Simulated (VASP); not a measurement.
# LiY3 in VASP: notebook

The runs below take LiY3 through single point, with PBEsol, PBE+D3(BJ), PBE+D4.

All numbers are computed with VASP 6.6.1; they aren't measurements. Logs are shortened: lines on timing, memory, paths and dates and some standing lists are left out, and cuts for length are marked.

## Step 1: The cell of the first run

The typed cell holds 4 atoms: a = 5.515 Å, b = 5.515 Å, c = 5.515 Å, α = 60.00°, β = 60.00°, γ = 60.00°.

## Step 2: Single point, PBEsol

INCAR reads:

```
ALGO = All ; EDIFF = 1E-6
ENCUT = 1000 ; GGA = PS
GGA_COMPAT = F ; ISEARCH = 1
ISIF = 2 ; ISMEAR = -1
KPAR = 4 ; LASPH = T
LCHARG = F ; LREAL = F
LWAVE = F ; NBANDS = 26
NELM = 300 ; PREC = Accurate
SIGMA = 0.01
```

KPOINTS reads:

```
k-points
0
Gamma
  4 4 4
```

POSCAR reads:

```
LiY3
1.0
    0.0000000000      3.8998520000      3.8998520000
    3.8998520000      0.0000000000      3.8998520000
    3.8998520000      3.8998520000      0.0000000000
Y Li
3 1
Direct
    0.4972130000      0.5049790000      0.4963850000
    0.7545110000      0.7544530000      0.7426520000
    0.2462900000      0.2419550000      0.2574190000
    0.0057220000     -0.0003600000     -0.0126970000
```

Potentials or basis: VASP PAW PBE potentials, release 64 (Y_sv, Li_sv).

The run is started by

```sh
$ cat potpaw_PBE.64/Y_sv/POTCAR potpaw_PBE.64/Li_sv/POTCAR > POTCAR
$ mpirun -np 4 vasp_std > vasp.out
```

OUTCAR:

```text
EDIFF = 1E-6
   ENCUT = 1000
   GGA = PS
   ISIF = 2
   ISMEAR = -1
   LASPH = T
   LREAL = F
   NELM = 300
   PREC = Accurate

 ion  position               nearest neighbor table
   1  0.497  0.505  0.496-   3 3.32   2 3.34   3 3.37   2 3.38   3 3.39   2 3.39   2 3.39   3 3.43

   2  0.755  0.754  0.743-   4 3.34   1 3.34   4 3.37   1 3.38   1 3.39   1 3.39   4 3.40   4 3.40
                             3 3.82   3 3.88   3 3.89   3 3.91   3 3.93   3 3.98
   3  0.246  0.242  0.257-   4 3.29   1 3.32   1 3.37   1 3.39   4 3.39   4 3.41   4 3.42   1 3.43
                             2 3.82   2 3.88   2 3.89   2 3.91   2 3.93   2 3.98
   4  0.006  1.000  0.987-   3 3.29   2 3.34   2 3.37   3 3.39   2 3.40   2 3.40   3 3.41   3 3.42

  LATTYP: Found a face centered cubic cell.
 ALAT       =     7.7997040000

  Lattice vectors:

 A1 = (   0.0000000000,   3.8998520000,   3.8998520000)
 A2 = (   3.8998520000,   0.0000000000,   3.8998520000)
 A3 = (   3.8998520000,   3.8998520000,   0.0000000000)

Analysis of symmetry for initial positions (statically):
=====================================================================
 Subroutine PRICEL returns:
 Original cell was already a primitive cell.

 Routine SETGRP: Setting up the symmetry group for a
 face centered cubic supercell.

 Subroutine GETGRP returns: Found  1 space group operations
 (whereof  1 operations were pure point group operations)
 out of a pool of 48 trial point group operations.

The static configuration has the point symmetry C_1 .

Analysis of symmetry for dynamics (positions and initial velocities):
=====================================================================
 Subroutine PRICEL returns:
 Original cell was already a primitive cell.

 Routine SETGRP: Setting up the symmetry group for a
 face centered cubic supercell.

 Subroutine GETGRP returns: Found  1 space group operations
 (whereof  1 operations were pure point group operations)
 out of a pool of 48 trial point group operations.

The dynamic configuration has the point symmetry C_1 .

 Subroutine INISYM returns: Found  1 space group operations
 (whereof  1 operations are pure point group operations),
 and found     1 'primitive' translations

----------------------------------------------------------------------------------------

                                     Primitive cell

  volume of cell :     118.6245

  direct lattice vectors                    reciprocal lattice vectors
     0.000000000  3.899852000  3.899852000    -0.128209994  0.128209994  0.128209994
     3.899852000  0.000000000  3.899852000     0.128209994 -0.128209994  0.128209994
     3.899852000  3.899852000  0.000000000     0.128209994  0.128209994 -0.128209994

  length of vectors
     5.515223590  5.515223590  5.515223590     0.222066223  0.222066223  0.222066223

  position of ions in fractional coordinates (direct lattice)
     0.497213000  0.504979000  0.496385000
     0.754511000  0.754453000  0.742652000
     0.246290000  0.241955000  0.257419000
     0.005722000  0.999640000  0.987303000

  ion indices of the primitive-cell ions
   primitive index   ion index
                 1           1
                 2           2
                 3           3
                 4           4

----------------------------------------------------------------------------------------

 KPOINTS: k-points

Automatic generation of k-mesh.
 Grid dimensions read from file:
 generate k-points for:    4    4    4

 Generating k-lattice:

  Cartesian coordinates                     Fractional coordinates (reciprocal lattice)
    -0.032052498  0.032052498  0.032052498     0.250000000  0.000000000  0.000000000
     0.032052498 -0.032052498  0.032052498     0.000000000  0.250000000  0.000000000
     0.032052498  0.032052498 -0.032052498     0.000000000  0.000000000  0.250000000

  Length of vectors
     0.055516556  0.055516556  0.055516556

  Shift w.r.t. Gamma in fractional coordinates (k-lattice)
     0.000000000  0.000000000  0.000000000

 Subroutine IBZKPT returns following result:
 ===========================================

 Found     36 irreducible k-points:

 Following reciprocal coordinates:
            Coordinates               Weight
  0.000000  0.000000  0.000000      1.000000
  0.250000  0.000000  0.000000      2.000000
  0.000000  0.250000  0.000000      2.000000
  0.000000  0.000000  0.250000      2.000000
  0.250000  0.250000  0.250000      2.000000
  0.500000  0.000000  0.000000      1.000000
[... 16 lines left out ...]
  0.250000  0.500000  0.500000      2.000000
  0.500000  0.000000  0.250000      2.000000
 [... further k-points ...]
   k-points           NKPTS =     36   k-points in BZ     NKDIM =     36   number of bands    NBANDS=     26
   number of dos      NEDOS =    301   number of ions     NIONS =      4
   total plane-waves  NPLWV = 216000
   dimension x,y,z NGX =    60 NGY =   60 NGZ =   60
   dimension x,y,z NGXF=   120 NGYF=  120 NGZF=  120
   ions per type =               3   1
   NGX,Y,Z   is equivalent  to a cutoff of  18.09, 18.09, 18.09 a.u.
   NGXF,Y,Z  is equivalent  to a cutoff of  36.17, 36.17, 36.17 a.u.
 SYSTEM =  unknown system
   PREC   = accura    normal or accurate (medium, high low for compatibility)
   ISTART =      0    job   : 0-new  1-cont  2-samecut
   ICHARG =      2    charge: 1-file 2-atom 10-const
   ISPIN  =      1    spin polarized calculation?
   LNONCOLLINEAR =      F non collinear calculations
   LSORBIT =      F    spin-orbit coupling
   LASPH  =      T    aspherical Exc in radial PAW
   ENCUT  = 1000.0 eV  73.50 Ry    8.57 a.u.  14.22 14.22 14.22*2*pi/ulx,y,z
   NELM   =    300;   NELMIN=  2; NELMDL= -5     # of ELM steps
   EDIFF  = 0.1E-05   stopping-criterion for ELM
   LREAL  =      F    real-space projection
   EDIFFG = 0.1E-04   stopping-criterion for IOM
   NSW    =      0    number of steps for IOM
   IBRION =     -1    ionic relax: 0-MD 1-quasi-New 2-CG
   NFREE  =      0    steps in history (QN), initial steepest desc. (CG)
   ISIF   =      2    stress and relaxation
   ISYM   =      2    0-nonsym 1-usesym 2-fastsym
   POTIM  = 0.5000    time-step for ionic-motion
   TEBEG  =    0.0;   TEEND  =   0.0 temperature during run
   PSTRESS=    0.0 pullay stress
   NELECT =      36.0000    total number of electrons
   NUPDOWN=      -1.0000    fix difference up-down
   EMIN   =  10.00;   EMAX   =-10.00  energy-range for DOS
   EFERMI =   0.00;   METHOD = LEGACY
   ISMEAR =    -1;   SIGMA  =   0.01  broadening in eV -4-tet -1-fermi 0-gaus
   EFERMI_NEDOS =   21; number of points for ismear=-14 and -15
   IALGO  =     58    algorithm
   IMIX   =      4    mixing-type and parameters
     AMIX     =   0.40;   BMIX     =  1.00
     AMIX_MAG =   1.60;   BMIX_MAG =  1.00
  volume/ion in A,a.u.               =      29.66       200.13
  Fermi-wavevector in a.u.,A,eV,Ry     =   1.100147  2.078977 16.467462  1.210324
  Thomas-Fermi vector in A             =   2.236554
   LORBIT       =      0    0 simple, 1 ext, 2 COOP (PROOUT), +10 PAW based schemes
   GGA     = PS    functional components
   LHFCALC =     F    Hartree Fock is set to
   AEXX    =    0.0000 exact exchange contribution
   IVDW    =     0    specifies the selected vdW correction
   LEPSILON=     F    determine dielectric tensor
   LRPA    =     F    only Hartree local field effects (RPA)
 non-spin polarized calculation
  energy-cutoff  :     1000.00
  volume of cell :      118.62
 maximum number of plane-waves:      8609
 NGX is ok and might be reduce to    60

 number of electron      36.0000000 magnetization

 Free energy of the ion-electron system (eV)
  ---------------------------------------------------
  ext. energy  EPLUGINS =         0.00000000
  ---------------------------------------------------
  free energy    TOTEN  =       -21.58204486 eV

  energy without entropy =      -21.57773796  energy(sigma->0) =      -21.57989141

 E-fermi :   2.5099     XC(G=0):  -9.1208

 val. band max:        2.5020424229   @ k =   0.2500   0.0000   0.2500
 cond. band min:       2.5106245008   @ k =   0.0000   0.2500   0.0000
 fundamental gap:      0.0085820779
 Fermi energy:         2.5099496024

 k-point     1 :       0.0000    0.0000    0.0000
  band No.  band energies     occupation
      1     -42.4602      2.00000
      2     -40.3502      2.00000
      3     -40.3041      2.00000
      4     -40.1616      2.00000
      5     -20.4564      2.00000
      6     -20.4325      2.00000
[... 18 lines left out ...]
     25       6.0828      0.00000
     26       6.5570      0.00000

 k-point     2 :       0.2500    0.0000    0.0000
  band No.  band energies     occupation
      1     -42.4601      2.00000
      2     -40.3387      2.00000
      3     -40.3074      2.00000
      4     -40.1700      2.00000
      5     -20.4980      2.00000
      6     -20.4824      2.00000
[... 18 lines left out ...]
     25       5.2416      0.00000
     26       6.4373      0.00000

 k-point     3 :       0.0000    0.2500    0.0000
  band No.  band energies     occupation
      1     -42.4601      2.00000
      2     -40.3386      2.00000
      3     -40.3073      2.00000
      4     -40.1702      2.00000
      5     -20.4952      2.00000
      6     -20.4851      2.00000
[... 18 lines left out ...]
     25       5.2384      0.00000
     26       6.4565      0.00000

 k-point     4 :       0.0000    0.0000    0.2500
  band No.  band energies     occupation
      1     -42.4601      2.00000
      2     -40.3398      2.00000
      3     -40.3073      2.00000
      4     -40.1689      2.00000
      5     -20.4958      2.00000
      6     -20.4667      2.00000
[... 18 lines left out ...]
     25       5.1636      0.00000
     26       6.4652      0.00000
[... 496 lines left out ...]
      1     -42.4601      2.00000
      2     -40.3209      2.00000
      3     -40.3126      2.00000
      4     -40.1829      2.00000
      5     -20.5472      2.00000
      6     -20.5399      2.00000
[... 18 lines left out ...]
     25       5.0073      0.00000
     26       5.6685      0.00000

 k-point    23 :       0.2500    0.5000    0.5000
  band No.  band energies     occupation
      1     -42.4601      2.00000
      2     -40.3219      2.00000
      3     -40.3125      2.00000
      4     -40.1819      2.00000
      5     -20.5516      2.00000
      6     -20.5348      2.00000
[... 18 lines left out ...]
     25       4.9462      0.00000
     26       5.6280      0.00000

 k-point    24 :       0.5000    0.0000    0.2500
  band No.  band energies     occupation
      1     -42.4601      2.00000
      2     -40.3207      2.00000
      3     -40.3130      2.00000
      4     -40.1827      2.00000
      5     -20.5571      2.00000
      6     -20.5330      2.00000
[... 18 lines left out ...]
     25       5.0209      0.00000
     26       5.6942      0.00000

 [... further k-points ...]
[... 5 lines left out ...]
  --------------------------------------------------------------------------------------
  -------------------------------------------------------------------------------------
  Total       -1.1740447     -1.1786208     -1.1655796      0.0813627     -0.0804485     -0.0422228
  in kB      -15.8569935    -15.9187998    -15.7426617      1.0989085     -1.0865608     -0.5702737
  external PRESSURE =     -15.8394850 kB  Pullay stress =       0.0000000 kB

 VOLUME and BASIS-vectors are now :
 -----------------------------------------------------------------------------
  energy-cutoff  :     1000.00
  volume of cell :      118.62
      direct lattice vectors                 reciprocal lattice vectors
     0.000000000  3.899852000  3.899852000    -0.128209994  0.128209994  0.128209994
     3.899852000  0.000000000  3.899852000     0.128209994 -0.128209994  0.128209994
     3.899852000  3.899852000  0.000000000     0.128209994  0.128209994 -0.128209994

 POSITION                                       TOTAL-FORCE (eV/Angst)
 -----------------------------------------------------------------------------------
      3.90517      3.87489      3.90840        -0.036114      0.082867     -0.042903
      5.83849      5.83871      5.88474        -0.031073     -0.049502     -0.023516
      1.94748      1.96439      1.90408        -0.006210     -0.089229      0.113435
      7.74878      3.87265      3.92076         0.073397      0.055863     -0.047017
 -----------------------------------------------------------------------------------
    total drift:                               -0.000112     -0.000015      0.000012

  FREE ENERGIE OF THE ION-ELECTRON SYSTEM (eV)
  ---------------------------------------------------
  free  energy   TOTEN  =       -21.5820448614 eV

  energy  without entropy=      -21.5777400895  energy(sigma->0) =      -21.57989248
```

Run time: 3.9 min. Hardware: 4 MPI ranks of Intel Xeon Platinum 8375C at 2.90GHz (Ice Lake), shared host; peak memory 0.95 GiB.

What came out:

- Free energy: -21.5820 eV
- Pressure: -1.6 GPa
- Largest force: 0.144 eV/Å
- Band gap on the k mesh: zero (bands 18 and 19 overlap by 0.79 eV)

Forces in eV/Å, atoms in the order of the input:
```
Y   -0.036  0.083 -0.043
Y   -0.031 -0.050 -0.024
Y   -0.006 -0.089  0.113
Li   0.073  0.056 -0.047
```

Levels at points of the mesh, in eV from the Fermi level:
| k point | band 16 | band 17 | band 18 | band 19 | band 20 | band 21 |
| --- | --- | --- | --- | --- | --- | --- |
| (0.00, 0.00, 0.00) | -0.88 | -0.40 | -0.39 | -0.38 | 0.49 | 0.53 |
| (0.50, 0.00, 0.00) | -0.66 | -0.61 | -0.08 | 0.19 | 0.24 | 0.57 |
| (0.00, 0.50, 0.00) | -0.65 | -0.61 | -0.10 | 0.18 | 0.21 | 0.57 |
| (0.00, 0.00, 0.50) | -0.66 | -0.63 | 0.02 | 0.31 | 0.34 | 0.60 |
| (0.50, 0.50, 0.50) | -0.66 | -0.62 | -0.01 | 0.26 | 0.30 | 0.57 |
| (0.50, 0.50, 0.00) | -1.48 | -1.39 | 0.40 | 0.49 | 0.51 | 0.73 |
| (0.00, 0.50, 0.50) | -1.48 | -1.39 | 0.40 | 0.47 | 0.50 | 0.74 |
| (0.50, 0.00, 0.50) | -1.48 | -1.39 | 0.41 | 0.48 | 0.49 | 0.74 |

Caveat: the PAW data sets were made with another functional, which shifts forces and pressure a little.

(Part 1 of 2 ends here.)

The gap in the log of VASP goes by the Fermi energy; the results here count the filled bands.